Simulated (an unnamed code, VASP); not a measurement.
# Y: VASP beside the unnamed code

File INCAR:

```
SYSTEM = Y
PREC = Accurate
ENCUT = 520
EDIFF = 1E-6
ISMEAR = 0
SIGMA = 0.15
LREAL = .False.
LASPH = .True.
NELM = 60
ALGO = Fast
ISIF = 2
LWAVE = .False.
LCHARG = .False.
GGA = PS
NBANDS = 18
```

KPOINTS

```
Automatic mesh
0
Gamma
  18 18 8
  0 0 0
```

POSCAR

```
Y
1.0
    3.7427867180      0.0000000000      0.0000000000
   -1.8713933590      3.2413483788      0.0000000000
    0.0000000000      0.0000000000      5.7474000000
Y
2
Direct
    0.3333333333      0.6666666667      0.2500000000
    0.6666666667      0.3333333333      0.7500000000
```

Input for the unnamed code:

```yaml
crystal:
  lattice:
    - [3.742786718, 0.0, 0.0]
    - [-1.871393359, 3.2413483788, 0.0]
    - [0.0, 0.0, 5.7474]
  atoms:
    - { symbol: "Y", position: [0.3333333333, 0.6666666667, 0.25] }
    - { symbol: "Y", position: [0.6666666667, 0.3333333333, 0.75] }
basis:
  ecutwfc: 420
kpoints:
  mp_grid: { grid: [18, 18, 8] }
hamiltonian:
  xc: pbesol
scf:
  occupations: { method: gaussian, width: 0.15 }
output:
  forces: true
  stress: true
  eigenvalues: true
```

Change from the starting cell: strain +0.025 along x and y, +0.000 along z, atoms carried along.

Alike in both runs: task single point; functional PBEsol; k mesh 18 × 18 × 8; occupations gaussian, width 0.15 eV; no spin polarisation.

```csv
,VASP,unnamed code
version,VASP 6.6.1,unnamed code
potentials or method,"VASP PAW PBE potentials, release 64 (Y_sv)","scalar-relativistic, plane waves, PAW"
plane-wave cutoff (eV),520,420
valence electrons in the cell,22,22
```

|  | VASP | unnamed code | unnamed code less VASP |
| --- | --- | --- | --- |
| gap on the k mesh at the Fermi level (eV) | none | none | - |
| pressure (GPa) | -4.0 | -3.9 | +0.08 |
| traceless stress, the component that is largest in VASP (GPa) | 0.40 | 0.40 | 0.000 |

VASP's potentials were made for PBE, not for PBEsol. A gap of «none» marks a metal or a gap that the smearing closes.

Time and hardware:

- unnamed code: 6.5 s of wall time on 1 thread of an Arm Neoverse V2, started by `dft run input.yaml --threads 1 --pin off --max-ram 2560MiB --backend cpu --events-out ev --progress --plain --runs-dir out`.

Each run was timed once on a shared host, so it is rough. A run may also have computed things that aren't shown. The unnamed code was a development build.
